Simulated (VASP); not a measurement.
Set up this calculation in VASP 6.6.1, as the native input.

```
Task                   : single point
Functional             : PBE
Potentials or basis    : VASP PAW PBE potentials, release 64 (Ge_d, Al, S, Sr_sv)
Cutoff                 : 520 eV
k mesh                 : 4 × 4 × 4
Occupations            : fermi-dirac, width 0.0151 eV
Spin                   : no spin polarisation
Dipole correction      : no
Further INCAR settings : ALGO = Normal; EDIFF = 1e-07; NBANDS = 37
```

The structure of SrAl2GeS4 lies in POSCAR:

```
SrAl2GeS4
1.0
   -3.3430870000      3.3430870000      3.9252390000
    3.3430870000     -3.3430870000      3.9252390000
    3.3430870000      3.3430870000     -3.9252390000
Ge Al S Sr
1 2 4 1
Direct
    0.5000000000      0.5000000000      0.0000000000
    0.7500000000      0.2500000000      0.5000000000
    0.2500000000      0.7500000000      0.5000000000
    0.5323000000      0.5323000000      0.3766000000
    0.4677000000      0.8443000000      0.0000000000
    0.1557000000      0.1557000000      0.6234000000
    0.8443000000      0.4677000000      0.0000000000
    0.0000000000      0.0000000000      0.0000000000
```

These files were run (other wordings do the same):

INCAR

```
SYSTEM = SrAl2GeS4
PREC = Accurate ; ENCUT = 520
EDIFF = 1E-7 ; ISMEAR = -1
SIGMA = 0.0151 ; LREAL = .False.
LASPH = .True. ; NELM = 60
ALGO = Normal ; ISIF = 2
LWAVE = .False. ; LCHARG = .False.
GGA = PE ; NBANDS = 37
```

KPOINTS

```
regular mesh
0
Gamma
  4 4 4
  0 0 0
```

Potentials or basis: VASP PAW PBE potentials, release 64 (Ge_d, Al, S, Sr_sv).

The run is started by

```console
$ cat potpaw_PBE.64/Ge_d/POTCAR potpaw_PBE.64/Al/POTCAR potpaw_PBE.64/S/POTCAR potpaw_PBE.64/Sr_sv/POTCAR > POTCAR
$ mpirun -np 1 vasp_std > vasp.out
```

Results of the run:

| Property | Result |
| --- | --- |
| Pressure | 4.5 GPa |
| Largest force | 2.033 eV/Å |
| Band gap on the k mesh | zero (bands 27 and 28 overlap by 0.19 eV) |

Caveat: the cell stands under pressure; forces of over 1 eV/Å act on the atoms, so gaps and moduli don't describe the material at rest.

Wall time 2.6 min on 1 thread of AMD EPYC 7R13 Processor (Zen 3) (shared host), peak memory 0.33 GiB.
